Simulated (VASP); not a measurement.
# Na2S (Fm-3m) in VASP: G0W0 quasiparticle levels with PBE

Aim: the G0W0 quasiparticle levels of Na2S with PBE.

Program: VASP 6.6.1. These are calculated values, not measurements. Logs are shortened: lines on timing, memory, paths and dates and some standing lists are left out, and cuts for length are marked.

### Step 1. The cell of the first run

It takes space group Fm-3m (No. 225, cubic). The conventional cell has a = 6.511 Å, b = 6.511 Å, c = 6.511 Å, α = 90.00°, β = 90.00°, γ = 90.00°. S (site symmetry m-3m) has 8 Na at 2.82 Å within 3.7 Å. Na (site symmetry -43m) has 4 S at 2.82 Å and 6 Na at 3.26 Å within 3.7 Å.

### Step 2. G0W0 quasiparticle levels, PBE

POSCAR

```
Na2S
1.0
    0.0000000000      3.2554324508      3.2554324508
    3.2554324508      0.0000000000      3.2554324508
    3.2554324508      3.2554324508      0.0000000000
S Na
1 2
Direct
    0.0000000000      0.0000000000      0.0000000000
    0.2500000000      0.2500000000      0.2500000000
    0.7500000000      0.7500000000      0.7500000000
```

INCAR.step1

```
SYSTEM = Na2S
PREC = Accurate
ENCUT = 500
EDIFF = 1E-8
ISMEAR = 0
SIGMA = 0.01
LREAL = .False.
LASPH = .True.
NELM = 100
ALGO = Normal
LWAVE = .True.
LCHARG = .False.
GGA = PE
```

INCAR.step2

```
SYSTEM = Na2S
PREC = Accurate
ENCUT = 500
EDIFF = 1E-8
ISMEAR = 0
SIGMA = 0.01
LREAL = .False.
LASPH = .True.
NELM = 1
ALGO = Exact
LWAVE = .True.
LCHARG = .False.
GGA = PE
NBANDS = 103
LOPTICS = .True.
ISTART = 1
```

INCAR.step3

```
SYSTEM = Na2S
PREC = Accurate
ENCUT = 500
EDIFF = 1E-8
ISMEAR = 0
SIGMA = 0.01
LREAL = .False.
LASPH = .True.
ALGO = EVGW0
LWAVE = .False.
LCHARG = .False.
GGA = PE
NELMGW = 1
NBANDS = 103
ENCUTGW = 150.0
NOMEGA = 48
PRECFOCK = Fast
ISTART = 1
NBANDSGW = 20
```

KPOINTS

```
Automatic mesh
0
Gamma
  4 4 4
  0 0 0
```

Potentials or basis: VASP PAW PBE potentials, release 64 (S_GW, Na_sv_GW).

Launch:

```bash
$ cat potpaw_PBE.64/S_GW/POTCAR potpaw_PBE.64/Na_sv_GW/POTCAR > POTCAR
$ cp INCAR.step1 INCAR
$ mpirun -np 1 vasp_std > vasp.out
$ cp INCAR.step2 INCAR
$ mpirun -np 1 vasp_std > vasp.out
$ cp INCAR.step3 INCAR
$ mpirun -np 1 vasp_std > vasp.out
```

OUTCAR:

```text
SYSTEM = Na2S
   PREC = Accurate
   ENCUT = 500
   EDIFF = 1E-8
   ISMEAR = 0
   LREAL = .False.
   LASPH = .True.
   GGA = PE
   NELMGW = 1
   ENCUTGW = 150.0
   PRECFOCK = Fast
   ISTART = 1

 ion  position               nearest neighbor table
   1  0.000  0.000  0.000-
   2  0.250  0.250  0.250-
   3  0.750  0.750  0.750-

  LATTYP: Found a face centered cubic cell.
 ALAT       =     6.5108649016

  Lattice vectors:

 A1 = (   0.0000000000,   3.2554324508,   3.2554324508)
 A2 = (   3.2554324508,   0.0000000000,   3.2554324508)
 A3 = (   3.2554324508,   3.2554324508,   0.0000000000)

Analysis of symmetry for initial positions (statically):
=====================================================================
 Subroutine PRICEL returns:
 Original cell was already a primitive cell.

 Routine SETGRP: Setting up the symmetry group for a
 face centered cubic supercell.

 Subroutine GETGRP returns: Found 48 space group operations
 (whereof 48 operations were pure point group operations)
 out of a pool of 48 trial point group operations.

The static configuration has the point symmetry O_h .

Analysis of symmetry for dynamics (positions and initial velocities):
=====================================================================
 Subroutine PRICEL returns:
 Original cell was already a primitive cell.

 Routine SETGRP: Setting up the symmetry group for a
 face centered cubic supercell.

 Subroutine GETGRP returns: Found 48 space group operations
 (whereof 48 operations were pure point group operations)
 out of a pool of 48 trial point group operations.

The dynamic configuration has the point symmetry O_h .

 Subroutine INISYM returns: Found 48 space group operations
 (whereof 48 operations are pure point group operations),
 and found     1 'primitive' translations

----------------------------------------------------------------------------------------

                                     Primitive cell

  volume of cell :      69.0011

  direct lattice vectors                    reciprocal lattice vectors
     0.000000000  3.255432451  3.255432451    -0.153589426  0.153589426  0.153589426
     3.255432451  0.000000000  3.255432451     0.153589426 -0.153589426  0.153589426
     3.255432451  3.255432451  0.000000000     0.153589426  0.153589426 -0.153589426

  length of vectors
     4.603876723  4.603876723  4.603876723     0.266024689  0.266024689  0.266024689

  position of ions in fractional coordinates (direct lattice)
     0.000000000  0.000000000  0.000000000
     0.250000000  0.250000000  0.250000000
     0.750000000  0.750000000  0.750000000

  ion indices of the primitive-cell ions
   primitive index   ion index
                 1           1
                 2           2
                 3           3

----------------------------------------------------------------------------------------

 KPOINTS: Automatic mesh

Automatic generation of k-mesh.
 Grid dimensions read from file:
 generate k-points for:    4    4    4

 Generating k-lattice:

  Cartesian coordinates                     Fractional coordinates (reciprocal lattice)
    -0.038397356  0.038397356  0.038397356     0.250000000  0.000000000  0.000000000
     0.038397356 -0.038397356  0.038397356     0.000000000  0.250000000  0.000000000
     0.038397356  0.038397356 -0.038397356     0.000000000  0.000000000  0.250000000

  Length of vectors
     0.066506172  0.066506172  0.066506172

  Shift w.r.t. Gamma in fractional coordinates (k-lattice)
     0.000000000  0.000000000  0.000000000

 Subroutine IBZKPT returns following result:
 ===========================================

 Found      8 irreducible k-points:

 Following reciprocal coordinates:
            Coordinates               Weight
  0.000000  0.000000  0.000000      1.000000
  0.250000  0.000000  0.000000      8.000000
  0.500000  0.000000  0.000000      4.000000
  0.250000  0.250000  0.000000      6.000000
  0.500000  0.250000  0.000000     24.000000
 -0.250000  0.250000  0.000000     12.000000
  0.500000  0.500000  0.000000      3.000000
 -0.250000  0.500000  0.250000      6.000000
   k-points           NKPTS =      8   k-points in BZ     NKDIM =     64   number of bands    NBANDS=    103
   number of dos      NEDOS =    301   number of ions     NIONS =      3
   total plane-waves  NPLWV =  46656
   dimension x,y,z NGX =    36 NGY =   36 NGZ =   36
   dimension x,y,z NGXF=    72 NGYF=   72 NGZF=   72
   ions per type =               1   2
   NGX,Y,Z   is equivalent  to a cutoff of  13.00, 13.00, 13.00 a.u.
   NGXF,Y,Z  is equivalent  to a cutoff of  26.00, 26.00, 26.00 a.u.
 SYSTEM =  Na2S
   PREC   = accura    normal or accurate (medium, high low for compatibility)
   ISTART =      1    job   : 0-new  1-cont  2-samecut
   ICHARG =      0    charge: 1-file 2-atom 10-const
   ISPIN  =      1    spin polarized calculation?
   LNONCOLLINEAR =      F non collinear calculations
   LSORBIT =      F    spin-orbit coupling
   LASPH  =      T    aspherical Exc in radial PAW
   ENCUT  =  500.0 eV  36.75 Ry    6.06 a.u.   8.39  8.39  8.39*2*pi/ulx,y,z
   NELM   =     60;   NELMIN=  2; NELMDL=  0     # of ELM steps
   EDIFF  = 0.1E-07   stopping-criterion for ELM
   LREAL  =      F    real-space projection
   EDIFFG = 0.1E-06   stopping-criterion for IOM
   NSW    =      0    number of steps for IOM
   IBRION =     -1    ionic relax: 0-MD 1-quasi-New 2-CG
   NFREE  =      0    steps in history (QN), initial steepest desc. (CG)
   ISIF   =      0    stress and relaxation
   ISYM   =      3    0-nonsym 1-usesym 2-fastsym
   POTIM  = 0.5000    time-step for ionic-motion
   TEBEG  =    0.0;   TEEND  =   0.0 temperature during run
   PSTRESS=    0.0 pullay stress
   NELECT =      24.0000    total number of electrons
   NUPDOWN=      -1.0000    fix difference up-down
   EMIN   =  10.00;   EMAX   =-10.00  energy-range for DOS
   EFERMI =   0.00;   METHOD = LEGACY
   ISMEAR =     0;   SIGMA  =   0.01  broadening in eV -4-tet -1-fermi 0-gaus
   EFERMI_NEDOS =   21; number of points for ismear=-14 and -15
   IALGO  =     38    algorithm
   IMIX   =      4    mixing-type and parameters
     AMIX     =   0.40;   BMIX     =  1.00
     AMIX_MAG =   1.60;   BMIX_MAG =  1.00
  volume/ion in A,a.u.               =      23.00       155.21
  Fermi-wavevector in a.u.,A,eV,Ry     =   1.151313  2.175665 18.034801  1.325521
  Thomas-Fermi vector in A             =   2.287971
   LORBIT       =      0    0 simple, 1 ext, 2 COOP (PROOUT), +10 PAW based schemes
   GGA     = PE    functional components
   LHFCALC =     T    Hartree Fock is set to
   PRECFOCK=fast      Normal, Fast or Accurate (Low or Medium for compatibility)
   ENCUT4O =  -1.0   cutoff for four orbital integrals eV
   NKREDX  =     1    reduce k-point grid by
   NKREDY  =     1    reduce k-point grid by
   NKREDZ  =     1    reduce k-point grid by
   AEXX    =    1.0000 exact exchange contribution
   HFSCREEN=    0.0000 screening length (either q_TF or 0.3 A-1)
   HFSCREENC=   0.0000 screening length for correlation (either q_TF or 0.3 A-1)
   ENCUTFOCK=  -1.0 apply spherical cutoff to Coloumb kernel
   IVDW    =     0    specifies the selected vdW correction
   LEPSILON=     F    determine dielectric tensor
   LRPA    =     F    only Hartree local field effects (RPA)
   LRPAFORCE           =     F    calculate RPA forces
   ENCUTGW             = 150.0    cutoff for response function in eV
   ENCUTGWSOFT         = 120.0    soft cutoff for Coulomb kernel in GW response function in eV
   ENCUTLF             =  -1.0    cutoff for local field effects
   NELMGW              =     1    number of iterations in solving QP/BSE equation
   NELMHF              =     1    number of iterations in the inner HF iteration
   NKREDLFX            =     1    NKREDLFY  =   1   NKREDLFZ  =   1
 non-spin polarized calculation
 Gauss-broadening in eV      SIGMA  =   0.01
  energy-cutoff  :      500.00
  volume of cell :       69.00
 maximum number of plane-waves:      1807
 NGX is ok and might be reduce to    36
  NGX = 18; NGY = 18; NGZ = 18
   NGX = 17   NGY = 17   NGZ = 17
 maximum number of plane-waves:       303

 QP shifts <psi_nk| G(iteration)W_0 |psi_nk>: iteration 1
 for sc-GW calculations column KS-energies equals QP-energies in previous step
 and V_xc(KS)=  KS-energies - (<T + V_ion + V_H > + <T+V_H+V_ion>^1  + <V_x>^1)

 k-point   1 :       0.0000    0.0000    0.0000
  band No.  KS-energies  QP-energies   sigma(KS)   V_xc(KS)     V^pw_x(r,r')   Z            occupation Imag(sigma)

      1     -50.0458     -58.6953     -41.1925     -29.2664     -49.1304       0.7253       2.0000       0.7122
      2     -50.0334     -58.8675     -41.2175     -29.2898     -49.1567       0.7406       2.0000       0.7112
      3     -22.0173     -26.9562     -34.8074     -28.2250     -41.2284       0.7503       2.0000       0.3949
      4     -22.0173     -26.9562     -34.8074     -28.2250     -41.2284       0.7503       2.0000       0.3949
      5     -22.0173     -26.9562     -34.8074     -28.2250     -41.2284       0.7503       2.0000       0.3949
      6     -21.9610     -26.9570     -34.9492     -28.3562     -41.3772       0.7578       2.0000       0.3924
[... 12 lines left out ...]
     19      11.5041      12.0659      -5.5643      -6.2544      -1.7417       0.8141       0.0000      -0.6669
     20      11.5041      12.0659      -5.5643      -6.2544      -1.7417       0.8141       0.0000      -0.6669

 k-point   2 :       0.2500    0.0000    0.0000
  band No.  KS-energies  QP-energies   sigma(KS)   V_xc(KS)     V^pw_x(r,r')   Z            occupation Imag(sigma)

      1     -50.0438     -58.7170     -41.1959     -29.2701     -49.1340       0.7273       2.0000       0.7120
      2     -50.0351     -58.8635     -41.2136     -29.2865     -49.1527       0.7402       2.0000       0.7114
      3     -22.0118     -26.9618     -34.8208     -28.2326     -41.2419       0.7513       2.0000       0.3965
      4     -22.0094     -26.9649     -34.8261     -28.2423     -41.2480       0.7527       2.0000       0.3947
      5     -22.0094     -26.9649     -34.8261     -28.2423     -41.2480       0.7527       2.0000       0.3947
      6     -21.9724     -26.9446     -34.9161     -28.3206     -41.3427       0.7539       2.0000       0.3996
[... 12 lines left out ...]
     19      10.6034      11.3130      -5.8494      -6.7270      -2.1038       0.8087       0.0000      -0.5517
     20      13.8595      14.6423      -6.0263      -6.9825      -1.9535       0.8186       0.0000      -0.8097

 k-point   3 :       0.5000    0.0000    0.0000
  band No.  KS-energies  QP-energies   sigma(KS)   V_xc(KS)     V^pw_x(r,r')   Z            occupation Imag(sigma)

      1     -50.0394     -58.7755     -41.2041     -29.2784     -49.1428       0.7325       2.0000       0.7117
      2     -50.0394     -58.7755     -41.2041     -29.2784     -49.1428       0.7325       2.0000       0.7117
      3     -21.9981     -26.9619     -34.8435     -28.2516     -41.2668       0.7530       2.0000       0.4101
      4     -21.9905     -26.9540     -34.8719     -28.2842     -41.2960       0.7535       2.0000       0.3941
      5     -21.9905     -26.9540     -34.8719     -28.2842     -41.2960       0.7535       2.0000       0.3941
      6     -21.9905     -26.9540     -34.8719     -28.2842     -41.2960       0.7535       2.0000       0.3941
[... 12 lines left out ...]
     19      11.6046      12.8376      -7.6929      -9.2491      -3.8818       0.7924       0.0000      -0.4832
     20      12.1890      13.0409      -6.8660      -7.9370      -2.7579       0.7953       0.0000      -0.6616
[... 73 lines left out ...]
 k-point   7 :       0.5000    0.5000    0.0000
  band No.  KS-energies  QP-energies   sigma(KS)   V_xc(KS)     V^pw_x(r,r')   Z            occupation Imag(sigma)

      1     -50.0413     -58.7338     -41.1992     -29.2747     -49.1376       0.7290       2.0000       0.7118
      2     -50.0373     -58.8449     -41.2072     -29.2825     -49.1463       0.7386       2.0000       0.7115
      3     -22.0442     -26.9569     -34.7168     -28.1316     -41.1325       0.7460       2.0000       0.4189
      4     -22.0287     -26.9528     -34.7739     -28.1885     -41.1922       0.7477       2.0000       0.3973
      5     -22.0287     -26.9528     -34.7739     -28.1885     -41.1922       0.7477       2.0000       0.3973
      6     -21.9528     -26.9634     -34.9688     -28.3767     -41.3988       0.7601       2.0000       0.3915
[... 12 lines left out ...]
     19      12.1834      13.4721      -7.6812      -9.2921      -3.8252       0.8000       0.0000      -0.5343
     20      12.3978      13.8583      -8.5690     -10.4218      -4.5829       0.7882       0.0000      -0.5291

 k-point   8 :      -0.2500    0.5000    0.2500
  band No.  KS-energies  QP-energies   sigma(KS)   V_xc(KS)     V^pw_x(r,r')   Z            occupation Imag(sigma)

      1     -50.0393     -58.7914     -41.2036     -29.2786     -49.1424       0.7339       2.0000       0.7117
      2     -50.0393     -58.7914     -41.2036     -29.2786     -49.1424       0.7339       2.0000       0.7117
      3     -22.0394     -26.9546     -34.7327     -28.1481     -41.1502       0.7465       2.0000       0.4176
      4     -22.0338     -26.9453     -34.7577     -28.1719     -41.1742       0.7458       2.0000       0.3985
      5     -21.9911     -26.9508     -34.8706     -28.2818     -41.2946       0.7528       2.0000       0.3944
      6     -21.9911     -26.9508     -34.8706     -28.2818     -41.2946       0.7528       2.0000       0.3944
[... 12 lines left out ...]
     19      12.2153      13.4264      -7.4808      -8.9843      -3.5497       0.8056       0.0000      -0.5724
     20      12.4023      13.8588      -8.5702     -10.4179      -4.5766       0.7882       0.0000      -0.5350
```

It took 5.2 min on 1 thread of Intel Xeon Platinum 8488C (Sapphire Rapids), shared host; peak memory 0.92 GiB.

What came out:

| Property | Result |
| --- | --- |
| Quasiparticle gap | 4.28 eV |
| Least direct quasiparticle gap | 4.28 eV |
| Band gap of the starting levels on the mesh | 2.54 eV |
| Least direct gap of the starting levels on the mesh | 2.54 eV |

Caveat: the k points lie up to 0.42 Å⁻¹ apart; bands, screening cutoff and mesh are small and nothing is extrapolated, so the quasiparticle values aren't converged.
